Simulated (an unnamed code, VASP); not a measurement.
**ZrO2 in VASP and in the unnamed code**

```
Zr O
1.0
     7.24162    7.24162    0.00000
    -7.24162    7.24162    0.00000
     0.00000    0.00000   10.56834
Zr O
32 64
Direct
  0.00078 0.99837 0.00030
  0.25063 0.24844 0.00030
  0.00165 0.24947 0.25023
  0.25170 0.99944 0.25029
  0.00063 0.00056 0.50011
  0.25070 0.25065 0.50018
  0.99969 0.24952 0.75021
  0.24964 0.99955 0.75023
  0.00065 0.49840 0.00018
  0.25067 0.74835 0.00018
  0.00165 0.74937 0.25027
  0.25170 0.49953 0.25029
  0.00061 0.50057 0.50018
  0.25063 0.75061 0.50028
  0.99965 0.74958 0.75021
  0.24965 0.49948 0.75015
  0.50071 0.99842 0.00025
  0.75074 0.24840 0.00026
  0.50166 0.24949 0.25009
  0.75168 0.99938 0.25021
  0.50059 0.00067 0.50017
  0.75062 0.25055 0.50024
  0.49962 0.24952 0.75031
  0.74968 0.99965 0.75020
  0.50067 0.49842 0.00012
  0.75076 0.74840 0.00014
  0.50173 0.74946 0.25013
  0.75163 0.49944 0.25021
  0.50069 0.50064 0.50021
  0.75054 0.75062 0.50035
  0.49964 0.74961 0.75030
  0.74965 0.49953 0.75013
  0.12706 0.12486 0.15485
  0.37682 0.37486 0.15476
  0.12645 0.12457 0.40484
  0.37635 0.37471 0.40476
  0.12674 0.37441 0.34563
  0.37678 0.12450 0.34565
  0.12644 0.37460 0.09567
  0.37675 0.12479 0.09564
  0.12438 0.12422 0.65481
  0.37454 0.37428 0.65477
  0.12482 0.12456 0.90483
  0.37475 0.37456 0.90477
  0.12443 0.37474 0.84566
  0.37445 0.12470 0.84568
  0.12487 0.37446 0.59564
  0.37473 0.12445 0.59568
  0.12702 0.62486 0.15477
  0.37713 0.87498 0.15482
  0.12642 0.62458 0.40481
  0.37620 0.87474 0.40481
  0.12661 0.87447 0.34566
  0.37677 0.62452 0.34563
  0.12679 0.87470 0.09569
  0.37669 0.62473 0.09562
  0.12436 0.62422 0.65481
  0.37430 0.87422 0.65481
  0.12475 0.62457 0.90479
  0.37496 0.87449 0.90482
  0.12456 0.87469 0.84568
  0.37439 0.62473 0.84560
  0.12462 0.87437 0.59567
  0.37472 0.62441 0.59561
  0.62704 0.12481 0.15481
  0.87676 0.37468 0.15477
  0.62644 0.12454 0.40476
  0.87647 0.37433 0.40478
  0.62671 0.37438 0.34562
  0.87690 0.12414 0.34563
  0.62646 0.37457 0.09559
  0.87668 0.12461 0.09564
  0.62444 0.12442 0.65477
  0.87453 0.37428 0.65478
  0.62478 0.12468 0.90479
  0.87472 0.37468 0.90476
  0.62435 0.37490 0.84560
  0.87440 0.12487 0.84566
  0.62495 0.37462 0.59562
  0.87472 0.12435 0.59564
  0.62700 0.62480 0.15474
  0.87706 0.87477 0.15482
  0.62644 0.62456 0.40474
  0.87634 0.87436 0.40482
  0.62666 0.87440 0.34565
  0.87690 0.62410 0.34563
  0.62676 0.87467 0.09561
  0.87665 0.62462 0.09563
  0.62441 0.62439 0.65478
  0.87427 0.87419 0.65482
  0.62471 0.62472 0.90476
  0.87493 0.87464 0.90480
  0.62453 0.87484 0.84561
  0.87435 0.62486 0.84561
  0.62464 0.87452 0.59564
  0.87469 0.62437 0.59560
```

Alike in both runs: functional PBE; k mesh 1 × 1 × 1; occupations fermi-dirac, width 0.01 eV; no spin polarisation.

The unnamed code relaxed the structure, and its values are those at the end. VASP's run is a single point on that final structure, the one shown.

```csv
,VASP,unnamed code
version,VASP 6.6.1,unnamed code
potentials or method,"VASP PAW PBE potentials, release 64 (Zr_sv, O), cutoff 600 eV",plane-wave PAW DFT
valence electrons in the cell,768,768
```

The unnamed code gave:

| Item | Value |
| --- | --- |
| rms of the force components (eV/Å) | 0.001 |

Task: Estimate VASP's values.

Result: rms of the force components (eV/Å): 0.013.

The k mesh is coarse, so the values compare programs but aren't converged.

Run times:

- unnamed code: 67 s of wall time on 8 threads of an Intel Xeon at 2.5 GHz (Skylake/Cascade Lake), started by `dft run input.yaml --threads 8 --pin off --max-ram 19783MiB --backend cpu --events-out ev --progress --plain --runs-dir out`.

Each time is that of a single run on a shared host, so it is rough. The unnamed code's time covers its whole relaxation, of 6 steps. The unnamed code was a development build. These times show the scale of the cost.
